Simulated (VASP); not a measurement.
Wanted: the native input for a VASP 6.6.1 run.

```
Task                   : single point
Functional             : PBE
Potentials or basis    : VASP PAW PBE potentials, release 64 (Sc_sv, In_d, N)
Cutoff                 : 520 eV
k mesh                 : 4 × 4 × 2
Occupations            : gaussian, width 0.1 eV
Spin                   : collinear spin, ferromagnetic start
Starting moments       : [0.0, 0.0, 0.0, 0.0, 1.0, 1.0] μB
Dipole correction      : no
Further INCAR settings : ALGO = Normal; EDIFF = 1e-07; NBANDS = 43
```

The structure of ScIn3N2 lies in POSCAR:

```
ScIn3N2
1.0
    2.8423878550     -2.8379006034      0.0000000000
    2.8423878550      2.8379006034      0.0000000000
    0.0000000000      0.0000000000      9.7581003151
Sc In N
1 3 2
Direct
    0.5000000000      0.5000000000      0.5000000000
    0.0000000000      0.0000000000      0.2036513054
    0.0000000000      0.0000000000      0.7963486946
    0.0000000000      0.0000000000      0.5000000000
    0.5000000000      0.5000000000      0.0000000000
    0.0000000000      0.0000000000      0.0000000000
```

The cell was generated, and may not be a known phase.

The input as run:

INCAR

```
SYSTEM = ScIn3N2
PREC = Accurate
ENCUT = 520
EDIFF = 1E-7
ISMEAR = 0
SIGMA = 0.1
LREAL = .FALSE.
LASPH = .TRUE.
NELM = 150
ALGO = Normal
ISIF = 2
LWAVE = .FALSE.
LCHARG = .FALSE.
ISPIN = 2
MAGMOM = 0 0 0 0 1 1
LORBIT = 11
LMAXMIX = 4
GGA = PE
NBANDS = 43
```

KPOINTS

```
regular mesh
0
G
  4 4 2
  0 0 0
```

Potentials or basis: VASP PAW PBE potentials, release 64 (Sc_sv, In_d, N).

Command:

```sh
$ cat potpaw_PBE.64/Sc_sv/POTCAR potpaw_PBE.64/In_d/POTCAR potpaw_PBE.64/N/POTCAR > POTCAR
$ mpirun -np 1 vasp_std > vasp.out
```

It gave:

The pressure is 0.1 GPa. The largest force is 0.013 eV/Å and the net moment is 1.91 μB per cell. The site moments are Sc +0.02; In -0.01, +0.00 (each value once); N +1.44, -0.07 μB and the valence electrons inside the program's atomic spheres are Sc 9.32; In 11.37, 11.64 (each value once); N 3.28, 3.55.

Caveat: the k points lie up to 0.39 Å⁻¹ apart.

It took 4.3 min on 1 thread of Intel(R) Xeon(R) Platinum 8488C (Sapphire Rapids), on a shared host, peak memory 0.37 GiB.
